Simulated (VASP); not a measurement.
PbSeS, 3 atoms in the cell. The cell holds a slab with vacuum, 3 atoms: a = 3.894 Å, b = 3.894 Å, c = 30.132 Å, α = 90.00°, β = 90.00°, γ = 120.00°. 

| Item | Value |
| --- | --- |
| Program | VASP 6.6.1 |
| Task | single point |
| Functional | r2SCAN |
| Potentials or basis | VASP PAW PBE potentials, release 64 (Pb_d, S, Se) |
| Cutoff | 520 eV |
| k mesh | 12 × 12 × 1 |
| Occupations | gaussian, width 0.01 eV |
| Spin | no spin polarisation |
| Dipole correction | yes |
| Further INCAR settings | ALGO = Normal; EDIFF = 1e-07; NBANDS = 20 |

Potentials or basis: VASP PAW PBE potentials, release 64 (Pb_d, S, Se).

Launch:

```console
$ cat potpaw_PBE.64/Pb_d/POTCAR potpaw_PBE.64/S/POTCAR potpaw_PBE.64/Se/POTCAR > POTCAR
$ cp INCAR.step1 INCAR
$ mpirun -np 1 vasp_std > vasp.out
$ cp INCAR.step2 INCAR
$ mpirun -np 1 vasp_std > vasp.out
```

Hardware: 1 thread of AMD EPYC 7R13 Processor (Zen 3), on a shared host.

Task: Estimate the wall time of this run.

Result: Wall time 17 min on 1 thread of AMD EPYC 7R13 Processor (Zen 3), with other jobs on the host, peak memory 0.6 GiB. Counts: k points 19.
